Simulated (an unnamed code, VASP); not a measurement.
## Mn: VASP beside the unnamed code

```
Mn
1.0
     2.48365    0.00000    0.00000
    -1.24182    2.15090    0.00000
     0.00000    0.00000    4.02620
Mn
2
Direct
  0.33333 0.66667 0.25000
  0.66667 0.33333 0.75000
```

Alike in both runs: task single point; functional PBE; k mesh 12 × 12 × 7; occupations fermi-dirac, width 0.05 eV; collinear spin.

|  | VASP | unnamed code |
| --- | --- | --- |
| version | VASP 6.6.1 | unnamed code |
| potentials or method | VASP PAW PBE potentials, release 64 (Mn_sv) | unnamed-code PAW |
| plane-wave cutoff (eV) | 680 | 420 |
| valence electrons in the cell | 30 | 30 |

|  | VASP | unnamed code | unnamed code less VASP |
| --- | --- | --- | --- |
| gap on the k mesh at the Fermi level (eV) | none | none | - |
| pressure (GPa) | -2.7 | -0.7 | +2.01 |
| traceless stress, the component that is largest in VASP (GPa) | -0.11 | -0.05 | +0.065 |
| net moment per atom (μB) | 0.00 | 0.00 | -0.001 |
| size of the moment on the site where the two differ most (μB) | 0.03 | 0.29 | +0.260 |

Site moments also hang on the region over which each program counts them. A gap of «none» marks a metal or a gap that the smearing closes. The functional is the same, so the differences come from potentials, cutoffs and numerics.

Cost of the runs:

- unnamed code: 11 s of wall time on 2 threads of an Arm Neoverse V2, started by `dft run input.yaml --threads 2 --pin off --max-ram 5632MiB --backend cpu --events-out ev --progress --plain --runs-dir out`.

Each time is that of a single run on a shared host, so it is rough. A time includes anything else that the run computed. The unnamed code was a development build. These times show the scale of the cost.
